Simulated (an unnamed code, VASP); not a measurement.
KMgH3N2 in VASP and in the unnamed code

INCAR

```
ALGO = Normal ; EDIFF = 1E-8
ENCUT = 520 ; GGA = PE
ISIF = 2 ; ISMEAR = -1
LASPH = True ; LCHARG = False
LEFG = True ; LREAL = Auto
LWAVE = False ; NBANDS = 68
NELM = 60 ; PREC = Accurate
SIGMA = 0.02
```

Contents of KPOINTS:

```
k-points
0
Gamma
  3 8 3
```

POSCAR

```
KMgH3N2
1.0
    9.3497000000      0.0000000000      0.0000000000
    0.0000000000      3.6631000000      0.0000000000
    0.0000000000      0.0000000000      9.8901000000
K Mg H N
4 4 12 8
Direct
    0.2189000000      0.7500000000      0.1540000000
    0.2811000000      0.2500000000      0.6540000000
    0.7189000000      0.7500000000      0.3460000000
    0.7811000000      0.2500000000      0.8460000000
    0.0321000000      0.2500000000      0.3956000000
    0.4679000000      0.7500000000      0.8956000000
    0.5321000000      0.2500000000      0.1044000000
    0.9679000000      0.7500000000      0.6044000000
    0.2276000000      0.7500000000      0.4440000000
    0.2724000000      0.2500000000      0.9440000000
    0.7276000000      0.7500000000      0.0560000000
    0.7724000000      0.2500000000      0.5560000000
    0.4351000000      0.0430000000      0.3570000000
    0.0649000000      0.9570000000      0.8570000000
    0.9351000000      0.4570000000      0.1430000000
    0.5649000000      0.5430000000      0.6430000000
    0.5649000000      0.9570000000      0.6430000000
    0.9351000000      0.0430000000      0.1430000000
    0.0649000000      0.5430000000      0.8570000000
    0.4351000000      0.4570000000      0.3570000000
    0.1238000000      0.7500000000      0.4540000000
    0.3762000000      0.2500000000      0.9540000000
    0.6238000000      0.7500000000      0.0460000000
    0.8762000000      0.2500000000      0.5460000000
    0.4772000000      0.2500000000      0.3048000000
    0.0228000000      0.7500000000      0.8048000000
    0.9772000000      0.2500000000      0.1952000000
    0.5228000000      0.7500000000      0.6952000000
```

Input for the unnamed code:

```yaml
crystal:
  lattice:
    - [9.3497, 0.0, 0.0]
    - [0.0, 3.6631, 0.0]
    - [0.0, 0.0, 9.8901]
  atoms:
    - { symbol: K, position: [0.2189, 0.75, 0.154] }
    - { symbol: K, position: [0.2811, 0.25, 0.654] }
    - { symbol: K, position: [0.7189, 0.75, 0.346] }
    - { symbol: K, position: [0.7811, 0.25, 0.846] }
    - { symbol: Mg, position: [0.0321, 0.25, 0.3956] }
    - { symbol: Mg, position: [0.4679, 0.75, 0.8956] }
    - { symbol: Mg, position: [0.5321, 0.25, 0.1044] }
    - { symbol: Mg, position: [0.9679, 0.75, 0.6044] }
    - { symbol: H, position: [0.2276, 0.75, 0.444] }
    - { symbol: H, position: [0.2724, 0.25, 0.944] }
    - { symbol: H, position: [0.7276, 0.75, 0.056] }
    - { symbol: H, position: [0.7724, 0.25, 0.556] }
    - { symbol: H, position: [0.4351, 0.043, 0.357] }
    - { symbol: H, position: [0.0649, 0.957, 0.857] }
    - { symbol: H, position: [0.9351, 0.457, 0.143] }
    - { symbol: H, position: [0.5649, 0.543, 0.643] }
    - { symbol: H, position: [0.5649, 0.957, 0.643] }
    - { symbol: H, position: [0.9351, 0.043, 0.143] }
    - { symbol: H, position: [0.0649, 0.543, 0.857] }
    - { symbol: H, position: [0.4351, 0.457, 0.357] }
    - { symbol: "N", position: [0.1238, 0.75, 0.454] }
    - { symbol: "N", position: [0.3762, 0.25, 0.954] }
    - { symbol: "N", position: [0.6238, 0.75, 0.046] }
    - { symbol: "N", position: [0.8762, 0.25, 0.546] }
    - { symbol: "N", position: [0.4772, 0.25, 0.3048] }
    - { symbol: "N", position: [0.0228, 0.75, 0.8048] }
    - { symbol: "N", position: [0.9772, 0.25, 0.1952] }
    - { symbol: "N", position: [0.5228, 0.75, 0.6952] }
kpoints:
  mp_grid: { grid: [3, 8, 3] }
scf:
  occupations: { method: fermi_dirac, width: 0.02 }
hamiltonian:
  xc: pbe
  pseudopotentials: { kind: paw }
output:
  forces: true
  stress: true
  populations: true
  efg:
    quadrupole_moments_barn: { K: 0.0603, Mg: 0.1994, H: 0.00285783, "N": 0.02044 }
    contact_densities: true
  write_density: true
  write_potential: true
  elf: true
  volumetric_format: npy
```

Alike in both runs: task electric field gradients; functional PBE; k mesh 3 × 8 × 3; occupations fermi-dirac, width 0.02 eV; no spin polarisation.

|  | VASP | unnamed code |
| --- | --- | --- |
| version | VASP 6.6.1 | unnamed code |
| potentials or method | VASP PAW PBE potentials, release 64 (K_sv, Mg, H, N) | plane-wave PAW, scalar-relativistic |
| plane-wave cutoff (eV) | 520 | 420 |
| valence electrons in the cell | 96 | 128 |

```tsv
	VASP	unnamed code	unnamed code less VASP
gap on the k mesh at the Fermi level (eV)	1.82	1.83	+0.008
pressure (GPa)	4.2	4.3	+0.12
traceless stress, the component that is largest in VASP (GPa)	1.65	1.59	-0.059
rms of the force components (eV/Å)	0.861	0.853	-0.0085
size of Vzz on the site where it differs most (V/Å²)	46.1	49.3	+3.18
```

Atom by atom the forces differ by 0.010 eV/Å (rms over components). VASP's potentials hold 96 valence electrons a cell and the unnamed code's 128, so a difference there can come from the potentials and not from the codes.

Time and hardware:

|  | VASP | unnamed code |
| --- | --- | --- |
| wall time | not given | 52 s |
| run on | 1 core | 2 threads |
| processor | Intel Xeon 8259CL | Intel Xeon at 2.5 GHz (Skylake/Cascade Lake) |
| launch command | `mpirun -np 1 vasp_std > vasp.out` | `dft run input.yaml --threads 2 --pin off --max-ram 5120MiB --backend cpu --events-out ev --progress --plain --runs-dir out` |

Each run was timed once on a shared host, so it is rough. A run may also have computed things that aren't shown. The unnamed code was a development build. These times show the scale of the cost.
